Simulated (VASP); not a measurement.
Runs of VASP 6.6.1 on BN. The cells are those of the table. 

| cell | gap on the mesh (eV) | pressure (GPa) | largest force (eV/Å) |
| --- | --- | --- | --- |
| a = 2.504, b = 2.504, c = 13.325 Å, angles 89.5, 88.9, 60.0°, 8 atoms | 4.12 | 0.7 | 0.01 |
| a = 2.504, b = 2.504, c = 13.332 Å, angles 88.9, 87.8, 60.0°, 8 atoms | (a) | 0.7 | 0.02 |
| a = 2.504, b = 2.504, c = 13.344 Å, angles 88.4, 86.8, 60.0°, 8 atoms | 3.96 | 0.7 | 0.03 |
| a = 2.504, b = 2.504, c = 13.360 Å, angles 87.9, 85.7, 60.0°, 8 atoms | 3.96 | 0.7 | 0.04 |

Alike in all rows: task single point; level PBE+D3(BJ); potentials or basis VASP PAW PBE potentials, release 64 (B, N); no spin polarisation; k mesh 10 × 10 × 2; cutoff (eV) 520; smearing gaussian 0.05 eV.

Question: Estimate the missing entries.

Answer: (a) 4.02.

A k mesh can miss the band edges.

Timing: 4 timed runs behind this (PBE+D3(BJ) single point; inputs of 8 atoms) needed 2.9 to 3.9 min of wall time each, on one MPI rank of virtual AMD Turin. Launch command: `mpirun -np 1 vasp_std > vasp.out`. The hosts were shared, so the times are rough.
